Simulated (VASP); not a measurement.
Wanted: the native input for a VASP 6.6.1 run.

```yaml
Task: relaxation of cell and atoms
Functional: LDA
Potentials_or_basis: VASP PAW LDA potentials, release 64 (Pb_d, S, Se)
Cutoff: 600 eV
k_mesh: 12 × 12 × 1
Occupations: fermi-dirac, width 0.02 eV
Spin: no spin polarisation
Dipole_correction: yes
Further_INCAR_settings: ALGO = Normal; EDIFF = 1e-07; IBRION = 2; EDIFFG = -0.005; NSW = 80; ISIF = 3
```

The structure of PbSeS lies in POSCAR:

```
PbSeS
1.0
    3.9320808108      0.0000000000      0.0000000000
   -1.9660404054      3.4052818718      0.0000000000
    0.0000000000      0.0000000000     30.1315814032
Pb S Se
1 1 1
Direct
    0.0000000000      0.0000000000      0.3004956753
    0.3333333333      0.6666666667      0.3511230918
    0.6666666667      0.3333333333      0.2444510289
```

One way to write it, as run:

INCAR

```
SYSTEM = PbSeS
ALGO = Normal
DIPOL = 0.5 0.5 0.299
EDIFF = 1E-7
EDIFFG = -0.005
ENCUT = 600
GGA = CA
IBRION = 2
IDIPOL = 3
ISIF = 3
ISMEAR = -1
LASPH = .TRUE.
LCHARG = .FALSE.
LDIPOL = .TRUE.
LREAL = .FALSE.
LWAVE = .FALSE.
NELM = 80
NSW = 80
PREC = Accurate
SIGMA = 0.02
```

KPOINTS

```
k-points
0
G
  12 12 1
  0 0 0
```

Potentials or basis: VASP PAW LDA potentials, release 64 (Pb_d, S, Se).

Run with:

```bash
$ cat potpaw_LDA.64/Pb_d/POTCAR potpaw_LDA.64/S/POTCAR potpaw_LDA.64/Se/POTCAR > POTCAR
$ mpirun -np 1 vasp_std > vasp.out
```

Results of the run:

The relaxed cell is a = 3.819 Å, b = 3.819 Å, c = 29.947 Å, α = 90.00°, β = 90.00°, γ = 120.00°, the space group after relaxing (to 0.1 Å) is P3m1 (No. 156) and the energy gained by relaxing is 23.7 meV/atom. The ionic steps are 5 and the largest force after relaxing is 0.004 eV/Å. The band gap on the k mesh is 0.16 eV (least direct gap 0.56 eV).

Caveat: spin-orbit coupling is left out, which moves the levels of the heavy elements.

Run time: 11 min on 1 thread of Intel(R) Xeon(R) 6975P-C (Granite Rapids) (shared host), peak memory 0.58 GiB.
